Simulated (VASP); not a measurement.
Write the native input for VASP 6.6.1 that does the following.

```
Task                   : electric field gradients
Functional             : LDA
Potentials or basis    : VASP PAW LDA potentials, release 64 (Al)
Cutoff                 : 400 eV
k mesh                 : 19 × 19 × 19
Occupations            : fermi-dirac, width 0.05 eV
Spin                   : no spin polarisation
Dipole correction      : no
Further INCAR settings : ALGO = Normal; EDIFF = 1e-08; NBANDS = 8
```

The structure of Al lies in POSCAR:

```
Al
1.0
   -1.6176214535      1.6176214535      1.6176214535
    1.6176214535     -1.6176214535      1.6176214535
    1.6176214535      1.6176214535     -1.6176214535
Al
1
Direct
    0.0000000000      0.0000000000      0.0000000000
```

This isn't the form of Al at room conditions, which is fcc.

These files were run (other wordings do the same):

INCAR

```
ALGO = Normal
EDIFF = 1E-8
ENCUT = 400
GGA_COMPAT = F
ISIF = 2
ISMEAR = -1
LASPH = T
LCHARG = F
LEFG = T
LREAL = F
LWAVE = F
NBANDS = 8
NELM = 120
PREC = Accurate
SIGMA = 0.05
```

KPOINTS

```
k-points
0
Gamma
  19 19 19
```

Potentials or basis: VASP PAW LDA potentials, release 64 (Al).

The run is started by

```console
$ cat potpaw_LDA.64/Al/POTCAR > POTCAR
$ mpirun -np 1 vasp_std > vasp.out
```

Results of the run:

The pressure is -2.9 GPa. The band gap on the k mesh is zero (an odd number of electrons rules out a gap without spin polarisation) and the largest electric field gradient by atom is under 0.05 V/Å² on every atom.

It took 18 s on 1 thread of Intel Xeon 8259CL (shared host), peak memory 0.12 GiB.
